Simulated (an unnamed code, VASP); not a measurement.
## AlN in VASP and in the unnamed code

```
CELL_PARAMETERS angstrom
3.11000 0.00000 0.00000
-1.55500 2.69334 0.00000
0.00000 0.00000 4.98000
ATOMIC_POSITIONS crystal
Al 0.33333 0.66667 0.00000
Al 0.66667 0.33333 0.50000
N 0.33333 0.66667 0.38200
N 0.66667 0.33333 0.88200
```

Alike in both runs: task relaxation of cell and atoms; functional LDA; k mesh 8 × 8 × 4; no spin polarisation.

|  | VASP | unnamed code |
| --- | --- | --- |
| version | VASP 6.6.1 | unnamed code |
| potentials or method | VASP PAW LDA potentials, release 64 (Al, N) | scalar-relativistic, plane waves, PAW |
| plane-wave cutoff (eV) | 600 | 420 |
| occupations | gaussian, width 0.01 eV | fixed |
| valence electrons in the cell | 16 | 16 |

The unnamed code gave:

| Property | Result |
| --- | --- |
| gap on the k mesh at the Fermi level, each at its own relaxed structure (eV) | 4.42 |
| relaxed volume (Å³/atom) | 10.21 |
| relaxed cell length with the largest relative difference (Å) | 4.943 |

Which values does VASP return?

gap on the k mesh at the Fermi level, each at its own relaxed structure (eV): 4.40; relaxed volume (Å³/atom): 10.24; relaxed cell length with the largest relative difference (Å): 4.948.

LDA's correlation is that of Perdew and Zunger in VASP and of Perdew and Wang (1992) in the unnamed code.

How long it took:

|  | VASP | unnamed code |
| --- | --- | --- |
| wall time | not given | 3.9 s |
| run on | 1 core | 8 threads |
| processor | Intel Xeon 6975P-C (Granite Rapids) | AMD EPYC 7R43 (Zen 3) |
| launch command | `mpirun -np 1 vasp_std > vasp.out` | `dft run input.yaml --threads 8 --pin off --max-ram 16384MiB --backend cpu --events-out ev --progress --plain --runs-dir out` |

Each time is that of a single run on a host shared with other jobs, which can slow it. The unnamed code's time covers its whole relaxation, of 8 steps. The unnamed code was a development build. These times show the scale of the cost.
